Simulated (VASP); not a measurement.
# Sc (P6_3/mmc) in VASP: notebook

Runs on Sc. Level: r2SCAN. Tasks: single point.

Program: VASP 6.6.1. These are calculated values, not measurements. Logs are shortened: lines on timing, memory, paths and dates and some standing lists are left out, and cuts for length are marked.

### Step 1. The cell of the first run

The structure is hexagonal, space group P6_3/mmc (No. 194). Conventional cell: a = 3.328 Å, b = 3.328 Å, c = 5.212 Å, α = 90.00°, β = 90.00°, γ = 120.00°. Within 4.3 Å of Sc (site symmetry -6m2) lie 12 Sc at 3.24 to 3.33 Å.

### Step 2. Single point, r2SCAN

The input, POSCAR:

```
Sc
1.0
    3.3280716152      0.0000000000      0.0000000000
   -1.6640358076      2.8821945644      0.0000000000
    0.0000000000      0.0000000000      5.2121495536
Sc
2
Direct
    0.3333333333      0.6666666667      0.2500000000
    0.6666666667      0.3333333333      0.7500000000
```

The input, INCAR.step1:

```
SYSTEM = Sc
ALGO = Normal
EDIFF = 1E-4
ENCUT = 520
GGA = PE
ISMEAR = 1
LASPH = .TRUE.
LCHARG = .FALSE.
LREAL = .FALSE.
LWAVE = .TRUE.
NBANDS = 18
NELM = 100
PREC = Accurate
SIGMA = 0.2
```

The input, INCAR.step2:

```
SYSTEM = Sc
ALGO = Normal
EDIFF = 1E-7
ENCUT = 520
ISIF = 2
ISMEAR = 1
ISTART = 1
LASPH = .TRUE.
LCHARG = .FALSE.
LMIXTAU = .TRUE.
LREAL = .FALSE.
LWAVE = .FALSE.
METAGGA = R2SCAN
NBANDS = 18
NELM = 100
PREC = Accurate
SIGMA = 0.2
```

The input, KPOINTS:

```
k-points
0
G
  11 11 6
  0 0 0
```

Potentials or basis: VASP PAW PBE potentials, release 64 (Sc_sv).

Started as:

```console
$ cat potpaw_PBE.64/Sc_sv/POTCAR > POTCAR
$ cp INCAR.step1 INCAR
$ mpirun -np 1 vasp_std > vasp.out
$ cp INCAR.step2 INCAR
$ mpirun -np 1 vasp_std > vasp.out
```

OUTCAR:

```text
SYSTEM = Sc
   EDIFF = 1E-7
   ENCUT = 520
   ISIF = 2
   ISMEAR = 1
   ISTART = 1
   LASPH = .TRUE.
   LREAL = .FALSE.
   METAGGA = R2SCAN
   NELM = 100
   PREC = Accurate

 ion  position               nearest neighbor table
   1  0.333  0.667  0.250-   2 3.24   2 3.24   2 3.24   2 3.24   2 3.24   2 3.24
   2  0.667  0.333  0.750-   1 3.24   1 3.24   1 3.24   1 3.24   1 3.24   1 3.24

  LATTYP: Found a hexagonal cell.
 ALAT       =     3.3280716152
 C/A-ratio  =     1.5661170060

  Lattice vectors:

 A1 = (   3.3280716152,   0.0000000000,   0.0000000000)
 A2 = (  -1.6640358076,   2.8821945644,   0.0000000000)
 A3 = (   0.0000000000,   0.0000000000,   5.2121495536)

Analysis of symmetry for initial positions (statically):
=====================================================================
 Subroutine PRICEL returns:
 Original cell was already a primitive cell.

 Routine SETGRP: Setting up the symmetry group for a
 hexagonal supercell.

 Subroutine GETGRP returns: Found 24 space group operations
 (whereof 12 operations were pure point group operations)
 out of a pool of 24 trial point group operations.

The static configuration has the point symmetry D_3d.
 The point group associated with its full space group is D_6h.

Analysis of symmetry for dynamics (positions and initial velocities):
=====================================================================
 Subroutine PRICEL returns:
 Original cell was already a primitive cell.

 Routine SETGRP: Setting up the symmetry group for a
 hexagonal supercell.

 Subroutine GETGRP returns: Found 24 space group operations
 (whereof 12 operations were pure point group operations)
 out of a pool of 24 trial point group operations.

The dynamic configuration has the point symmetry D_3d.
 The point group associated with its full space group is D_6h.

 Subroutine INISYM returns: Found 24 space group operations
 (whereof 12 operations are pure point group operations),
 and found     1 'primitive' translations

----------------------------------------------------------------------------------------

                                     Primitive cell

  volume of cell :      49.9957

  direct lattice vectors                    reciprocal lattice vectors
     3.328071615  0.000000000  0.000000000     0.300474303  0.173478920  0.000000000
    -1.664035808  2.882194564  0.000000000     0.000000000  0.346957840  0.000000000
     0.000000000  0.000000000  5.212149554     0.000000000  0.000000000  0.191859422

  length of vectors
     3.328071615  3.328071615  5.212149554     0.346957840  0.346957840  0.191859422

  position of ions in fractional coordinates (direct lattice)
     0.333333333  0.666666667  0.250000000
     0.666666667  0.333333333  0.750000000

  ion indices of the primitive-cell ions
   primitive index   ion index
                 1           1
                 2           2

----------------------------------------------------------------------------------------

 KPOINTS: k-points

Automatic generation of k-mesh.
 Grid dimensions read from file:
 generate k-points for:   11   11    6

 Generating k-lattice:

  Cartesian coordinates                     Fractional coordinates (reciprocal lattice)
     0.027315846  0.015770811  0.000000000     0.090909091  0.000000000  0.000000000
     0.000000000  0.031541622  0.000000000     0.000000000  0.090909091  0.000000000
     0.000000000  0.000000000  0.031976570     0.000000000  0.000000000  0.166666667

  Length of vectors
     0.031541622  0.031541622  0.031976570

  Shift w.r.t. Gamma in fractional coordinates (k-lattice)
     0.000000000  0.000000000  0.000000000

 Subroutine IBZKPT returns following result:
 ===========================================

 Found     64 irreducible k-points:

 Following reciprocal coordinates:
            Coordinates               Weight
  0.000000  0.000000  0.000000      1.000000
  0.090909  0.000000  0.000000      6.000000
  0.181818  0.000000  0.000000      6.000000
  0.272727  0.000000  0.000000      6.000000
  0.363636 -0.000000  0.000000      6.000000
  0.454545  0.000000  0.000000      6.000000
[... 16 lines left out ...]
  0.090909  0.090909  0.166667     12.000000
  0.181818  0.090909  0.166667     24.000000
 [... further k-points ...]
   k-points           NKPTS =     64   k-points in BZ     NKDIM =     64   number of bands    NBANDS=     18
   number of dos      NEDOS =    301   number of ions     NIONS =      2
   total plane-waves  NPLWV =  31360
   dimension x,y,z NGX =    28 NGY =   28 NGZ =   40
   dimension x,y,z NGXF=    56 NGYF=   56 NGZF=   80
   ions per type =               2
   NGX,Y,Z   is equivalent  to a cutoff of  13.99, 13.99, 12.76 a.u.
   NGXF,Y,Z  is equivalent  to a cutoff of  27.97, 27.97, 25.52 a.u.
 SYSTEM =  Sc
   PREC   = accura    normal or accurate (medium, high low for compatibility)
   ISTART =      1    job   : 0-new  1-cont  2-samecut
   ICHARG =      0    charge: 1-file 2-atom 10-const
[... 89 lines left out ...]
      2     -47.8468      2.00000
      3     -25.7324      2.00000
      4     -25.5045      2.00000
      5     -25.4534      2.00000
      6     -25.4431      2.00000
[... 10 lines left out ...]
     17       6.2235     -0.00000
     18       6.3517     -0.00000

 k-point     4 :       0.2727    0.0000    0.0000
  band No.  band energies     occupation
      1     -47.8911      2.00000
      2     -47.8432      2.00000
      3     -25.6877      2.00000
      4     -25.5788      2.00000
      5     -25.5148      2.00000
      6     -25.4765      2.00000
[... 10 lines left out ...]
     17       6.6581     -0.00000
     18       6.8368     -0.00000

 k-point     5 :       0.3636   -0.0000    0.0000
  band No.  band energies     occupation
      1     -47.8763      2.00000
      2     -47.8413      2.00000
      3     -25.6479      2.00000
      4     -25.6374      2.00000
      5     -25.5784      2.00000
      6     -25.4970      2.00000
[... 10 lines left out ...]
     17       7.2436     -0.00000
     18       7.3568     -0.00000

 k-point     6 :       0.4545    0.0000    0.0000
  band No.  band energies     occupation
      1     -47.8659      2.00000
      2     -47.8418      2.00000
      3     -25.6891      2.00000
      4     -25.6152      2.00000
      5     -25.5979      2.00000
      6     -25.5089      2.00000
[... 10 lines left out ...]
     17       7.7784      0.00000
     18       7.9283      0.00000

 k-point     7 :       0.0909    0.0909    0.0000
  band No.  band energies     occupation
      1     -47.9089      2.00000
      2     -47.8477      2.00000
      3     -25.7422      2.00000
      4     -25.4822      2.00000
      5     -25.4582      2.00000
      6     -25.4166      2.00000
[... 10 lines left out ...]
     17       6.0589     -0.00000
     18       6.2903     -0.00000

 k-point     8 :       0.1818    0.0909    0.0000
  band No.  band energies     occupation
      1     -47.8964      2.00000
      2     -47.8443      2.00000
      3     -25.7045      2.00000
      4     -25.5417      2.00000
      5     -25.5071      2.00000
      6     -25.4537      2.00000
[... 10 lines left out ...]
     17       6.3718     -0.00000
     18       6.7552     -0.00000
[... 229 lines left out ...]
     17       6.3953     -0.00000
     18       6.4598     -0.00000

 k-point    20 :       0.2727    0.0000    0.1667
  band No.  band energies     occupation
      1     -47.8879      2.00000
      2     -47.8464      2.00000
      3     -25.6871      2.00000
      4     -25.5612      2.00000
      5     -25.5308      2.00000
      6     -25.4705      2.00000
[... 10 lines left out ...]
     17       6.7578     -0.00000
     18       6.7920     -0.00000

 k-point    21 :       0.3636   -0.0000    0.1667
  band No.  band energies     occupation
      1     -47.8739      2.00000
      2     -47.8437      2.00000
      3     -25.6886      2.00000
      4     -25.6097      2.00000
      5     -25.5695      2.00000
      6     -25.4903      2.00000
[... 10 lines left out ...]
     17       7.2548     -0.00000
     18       7.2566     -0.00000

 k-point    22 :       0.4545    0.0000    0.1667
  band No.  band energies     occupation
      1     -47.8643      2.00000
      2     -47.8434      2.00000
      3     -25.7130      2.00000
      4     -25.6414      2.00000
      5     -25.5580      2.00000
      6     -25.5019      2.00000
[... 10 lines left out ...]
     17       7.6510      0.00000
     18       7.8455      0.00000

 k-point    23 :       0.0909    0.0909    0.1667
  band No.  band energies     occupation
      1     -47.9048      2.00000
      2     -47.8519      2.00000
      3     -25.7211      2.00000
      4     -25.4745      2.00000
      5     -25.4593      2.00000
      6     -25.4313      2.00000
[... 10 lines left out ...]
     17       6.3047     -0.00000
     18       6.4591     -0.00000

 k-point    24 :       0.1818    0.0909    0.1667
  band No.  band energies     occupation
      1     -47.8929      2.00000
      2     -47.8478      2.00000
      3     -25.6948      2.00000
      4     -25.5313      2.00000
      5     -25.5133      2.00000
      6     -25.4597      2.00000
[... 10 lines left out ...]
     17       6.5283     -0.00000
     18       6.7774     -0.00000

 [... further k-points ...]
[... 5 lines left out ...]
  --------------------------------------------------------------------------------------
  -------------------------------------------------------------------------------------
  Total        0.0373825      0.0373825     -0.0661119      0.0000000      0.0000000      0.0000000
  in kB        1.1979707      1.1979707     -2.1186426      0.0000000      0.0000000      0.0000000
  external PRESSURE =       0.0924329 kB  Pullay stress =       0.0000000 kB

 VOLUME and BASIS-vectors are now :
 -----------------------------------------------------------------------------
  energy-cutoff  :      520.00
  volume of cell :       50.00
      direct lattice vectors                 reciprocal lattice vectors
     3.328071615  0.000000000  0.000000000     0.300474303  0.173478920  0.000000000
    -1.664035808  2.882194564  0.000000000     0.000000000  0.346957840  0.000000000
     0.000000000  0.000000000  5.212149554     0.000000000  0.000000000  0.191859422

 POSITION                                       TOTAL-FORCE (eV/Angst)
 -----------------------------------------------------------------------------------
     -0.00000      1.92146      1.30304        -0.000000      0.000000      0.000000
      1.66404      0.96073      3.90911         0.000000     -0.000000      0.000000
 -----------------------------------------------------------------------------------
    total drift:                               -0.000000      0.000000     -0.000000

  FREE ENERGIE OF THE ION-ELECTRON SYSTEM (eV)
  ---------------------------------------------------
  free  energy   TOTEN  =       -22.7121380359 eV

  energy  without entropy=      -22.7072098258  energy(sigma->0) =      -22.71049530
```

Wall time 4.5 min (1 thread of Intel Xeon Platinum 8488C (Sapphire Rapids), shared host); peak memory 0.2 GiB.

What came out:

| Item | Value |
| --- | --- |
| Free energy | -22.7121 eV |
| Pressure | 0.0 GPa |
| Band gap on the k mesh | zero (bands 11 and 12 overlap by 1.52 eV) |

Levels at points of the mesh, in eV from the Fermi level:
```
           k point  band 7  band 8  band 9  band 10  band 11  band 12  band 13  band 14  band 15  band 16
(0.00, 0.00, 0.00)  -29.00  -28.98   -5.47    -1.68     0.40     1.80     1.80     2.04     2.26     2.26
(0.00, 0.00, 0.50)  -29.03  -29.03   -3.87    -3.87     1.08     1.08     1.72     1.72     1.72     1.72
```

Caveat: the PAW data sets were made with another functional, which shifts forces and pressure a little.

### Step 3. Single point, r2SCAN

POSCAR is that of step 2.

The input, INCAR.step1:

```
PREC     = Accurate       # precision mode
ENCUT    = 520            # plane-wave cutoff, eV
ISMEAR   = 1              # smearing method
SIGMA    = 0.3            # smearing width, eV
LREAL    = False          # projectors in reciprocal space
LASPH    = True           # aspherical terms in the spheres
NELM     = 100            # most SCF steps
NBANDS   = 18             # bands
GGA      = PE             # functional
ALGO     = Normal         # electronic algorithm
EDIFF    = 1E-4           # SCF threshold, eV
LWAVE    = True           # write WAVECAR
LCHARG   = False          # write CHGCAR
```

The input, INCAR.step2:

```
PREC     = Accurate       # precision mode
ENCUT    = 520            # plane-wave cutoff, eV
EDIFF    = 1E-7           # SCF threshold, eV
ISMEAR   = 1              # smearing method
SIGMA    = 0.3            # smearing width, eV
LREAL    = False          # projectors in reciprocal space
LASPH    = True           # aspherical terms in the spheres
NELM     = 100            # most SCF steps
ALGO     = Normal         # electronic algorithm
ISIF     = 2              # what is computed and relaxed
LWAVE    = False          # write WAVECAR
LCHARG   = False          # write CHGCAR
METAGGA  = R2SCAN         # meta-GGA
LMIXTAU  = True         
NBANDS   = 18             # bands
ISTART   = 1
```

The input, KPOINTS:

```
regular mesh
0
Gamma
  11 11 6
```

Potentials or basis: VASP PAW PBE potentials, release 64 (Sc_sv).

Started as:

```console
$ cat potpaw_PBE.64/Sc_sv/POTCAR > POTCAR
$ cp INCAR.step1 INCAR
$ mpirun -np 1 vasp_std > vasp.out
$ cp INCAR.step2 INCAR
$ mpirun -np 1 vasp_std > vasp.out
```

Wall time 4.4 min (1 thread of Intel Xeon Platinum 8488C (Sapphire Rapids), shared host); peak memory 0.2 GiB.

It converged, with:

```
Free energy            : -22.7162 eV
Pressure               : 0.0 GPa
Band gap on the k mesh : zero (bands 11 and 12 overlap by 1.52 eV)
```

Stress tensor (GPa, compression positive):
```
 0.12  0.00  0.00
 0.00  0.12  0.00
 0.00  0.00 -0.14
```

Levels at points of the mesh, in eV from the Fermi level:
| k point | band 7 | band 8 | band 9 | band 10 | band 11 | band 12 | band 13 | band 14 | band 15 | band 16 |
| --- | --- | --- | --- | --- | --- | --- | --- | --- | --- | --- |
| (0.00, 0.00, 0.00) | -28.99 | -28.98 | -5.47 | -1.68 | 0.40 | 1.80 | 1.80 | 2.04 | 2.27 | 2.27 |
| (0.00, 0.00, 0.50) | -29.02 | -29.02 | -3.87 | -3.87 | 1.08 | 1.08 | 1.73 | 1.73 | 1.73 | 1.73 |

Caveat: the PAW data sets were made with another functional, which shifts forces and pressure a little.

### Step 4. Single point, r2SCAN

POSCAR is that of step 3.

The input, INCAR.step1:

```
SYSTEM = Sc
PREC = Accurate
ENCUT = 520
ISMEAR = 1
SIGMA = 0.6
LREAL = .False.
LASPH = .True.
NELM = 100
NBANDS = 18
GGA = PE
ALGO = Normal
EDIFF = 1E-4
LWAVE = .True.
LCHARG = .False.
```

The input, INCAR.step2:

```
SYSTEM = Sc
PREC = Accurate
ENCUT = 520
EDIFF = 1E-7
ISMEAR = 1
SIGMA = 0.6
LREAL = .False.
LASPH = .True.
NELM = 100
ALGO = Normal
ISIF = 2
LWAVE = .False.
LCHARG = .False.
METAGGA = R2SCAN
LMIXTAU = .True.
NBANDS = 18
ISTART = 1
```

The input, KPOINTS:

```
regular mesh
0
Gamma
  11 11 6
  0 0 0
```

Started as:

```console
$ cat potpaw_PBE.64/Sc_sv/POTCAR > POTCAR
$ cp INCAR.step1 INCAR
$ mpirun -np 1 vasp_std > vasp.out
$ cp INCAR.step2 INCAR
$ mpirun -np 1 vasp_std > vasp.out
```

Wall time 5.1 min (1 thread of Intel Xeon Platinum 8488C (Sapphire Rapids), shared host); peak memory 0.2 GiB.

The run converged. Its results:

- Free energy: -22.7438 eV
- Pressure: 0.2 GPa
- Band gap on the k mesh: zero (bands 11 and 12 overlap by 1.52 eV)

Stress tensor (GPa, compression positive):
```
0.07 0.00 0.00
0.00 0.07 0.00
0.00 0.00 0.36
```

Levels at points of the mesh, in eV from the Fermi level:
| k point | band 7 | band 8 | band 9 | band 10 | band 11 | band 12 | band 13 | band 14 | band 15 | band 16 |
| --- | --- | --- | --- | --- | --- | --- | --- | --- | --- | --- |
| (0.00, 0.00, 0.00) | -29.01 | -29.00 | -5.48 | -1.69 | 0.38 | 1.79 | 1.79 | 2.02 | 2.26 | 2.26 |
| (0.00, 0.00, 0.50) | -29.04 | -29.04 | -3.88 | -3.88 | 1.06 | 1.06 | 1.71 | 1.71 | 1.71 | 1.71 |

Caveat: so wide a smearing shifts energies and pressures; the PAW data sets were made with another functional, which shifts forces and pressure a little.

### Step 5. Single point, r2SCAN

POSCAR is that of step 4.

The input, INCAR.step1:

```
SYSTEM = Sc
PREC = Accurate ; ENCUT = 520
ISMEAR = 1 ; SIGMA = 1.0
LREAL = .False. ; LASPH = .True.
NELM = 60 ; NBANDS = 18
GGA = PE ; ALGO = Normal
EDIFF = 1E-4 ; LWAVE = .True.
LCHARG = .False.
```

The input, INCAR.step2:

```
SYSTEM = Sc
PREC = Accurate ; ENCUT = 520
EDIFF = 1E-6 ; ISMEAR = 1
SIGMA = 1.0 ; LREAL = .False.
LASPH = .True. ; NELM = 60
ALGO = Normal ; ISIF = 2
LWAVE = .False. ; LCHARG = .True.
METAGGA = R2SCAN ; LMIXTAU = .True.
LELF = .True. ; LVHAR = .True.
NBANDS = 18 ; ISTART = 1
```

KPOINTS is that of step 4.

Started as:

```console
$ cat potpaw_PBE.64/Sc_sv/POTCAR > POTCAR
$ cp INCAR.step1 INCAR
$ mpirun -np 1 vasp_std > vasp.out
$ cp INCAR.step2 INCAR
$ mpirun -np 1 vasp_std > vasp.out
```

It took 4.5 min on 1 thread of Intel Xeon Platinum 8488C (Sapphire Rapids), shared host; peak memory 0.2 GiB.

Results (log left out):

```yaml
Free_energy: -22.7734 eV
Pressure: 0.1 GPa
Band_gap_on_the_k_mesh: zero (bands 11 and 12 overlap by 1.51 eV)
```

Stress tensor (GPa, compression positive):
```
-0.04  0.00  0.00
 0.00 -0.04  0.00
 0.00  0.00  0.39
```

Levels at points of the mesh, in eV from the Fermi level:
```tsv
k point	band 7	band 8	band 9	band 10	band 11	band 12	band 13	band 14	band 15	band 16
(0.00, 0.00, 0.00)	-29.07	-29.07	-5.53	-1.75	0.33	1.73	1.73	1.95	2.20	2.20
(0.00, 0.00, 0.50)	-29.10	-29.10	-3.93	-3.93	1.00	1.00	1.65	1.65	1.65	1.65
```

Caveat: so wide a smearing shifts energies and pressures; the PAW data sets were made with another functional, which shifts forces and pressure a little.

### Step 6. Single point, r2SCAN

POSCAR is that of step 5.

The input, INCAR.step1:

```
SYSTEM = Sc
  ALGO = Normal
  EDIFF = 1E-4
  ENCUT = 520
  GGA = PE
  ISMEAR = 1
  LASPH = .True.
  LCHARG = .False.
  LREAL = .False.
  LWAVE = .True.
  NBANDS = 18
  NELM = 80
  PREC = Accurate
  SIGMA = 0.3
```

The input, INCAR.step2:

```
SYSTEM = Sc
  ALGO = Normal
  EDIFF = 1E-7
  ENCUT = 520
  ISIF = 2
  ISMEAR = 1
  ISTART = 1
  LASPH = .True.
  LCHARG = .False.
  LMIXTAU = .True.
  LREAL = .False.
  LWAVE = .False.
  METAGGA = R2SCAN
  NBANDS = 18
  NELM = 80
  PREC = Accurate
  SIGMA = 0.3
```

The input, KPOINTS:

```
k-points
0
Gamma
  11 11 6
  0 0 0
```

Potentials or basis: VASP PAW PBE potentials, release 64 (Sc_sv).

Started as:

```console
$ cat potpaw_PBE.64/Sc_sv/POTCAR > POTCAR
$ cp INCAR.step1 INCAR
$ mpirun -np 1 vasp_std > vasp.out
$ cp INCAR.step2 INCAR
$ mpirun -np 1 vasp_std > vasp.out
```

Wall time 4.3 min (1 thread of Intel Xeon Platinum 8488C (Sapphire Rapids), shared host); peak memory 0.2 GiB.

It converged, with:

```
Free energy            : -22.7162 eV
Pressure               : 0.0 GPa
Band gap on the k mesh : zero (bands 11 and 12 overlap by 1.52 eV)
```

Stress tensor (GPa, compression positive):
```
 0.12  0.00  0.00
 0.00  0.12  0.00
 0.00  0.00 -0.14
```

Levels at points of the mesh, in eV from the Fermi level:
| k point | band 7 | band 8 | band 9 | band 10 | band 11 | band 12 | band 13 | band 14 | band 15 | band 16 |
| --- | --- | --- | --- | --- | --- | --- | --- | --- | --- | --- |
| (0.00, 0.00, 0.00) | -28.99 | -28.98 | -5.47 | -1.68 | 0.40 | 1.80 | 1.80 | 2.04 | 2.27 | 2.27 |
| (0.00, 0.00, 0.50) | -29.02 | -29.02 | -3.87 | -3.87 | 1.08 | 1.08 | 1.73 | 1.73 | 1.73 | 1.73 |

Caveat: the PAW data sets were made with another functional, which shifts forces and pressure a little.

### Step 7. The runs side by side

```csv
smearing,gap on the mesh (eV),pressure (GPa)
methfessel-paxton 0.2 eV,none,0.0
methfessel-paxton 0.3 eV,none,0.0
methfessel-paxton 0.6 eV,none,0.2
methfessel-paxton 1 eV,none,0.1
```

Alike in all rows: task single point; level r2SCAN; potentials or basis VASP PAW PBE potentials, release 64 (Sc_sv); no spin polarisation; cell as given; k mesh 11 × 11 × 6; cutoff (eV) 520.

Caveats: the PAW data sets were made with another functional, which shifts forces and pressure a little; so wide a smearing shifts energies and pressures (at least some runs).

Total energies depend on the potentials used, so only differences within one code and one set of settings carry meaning.
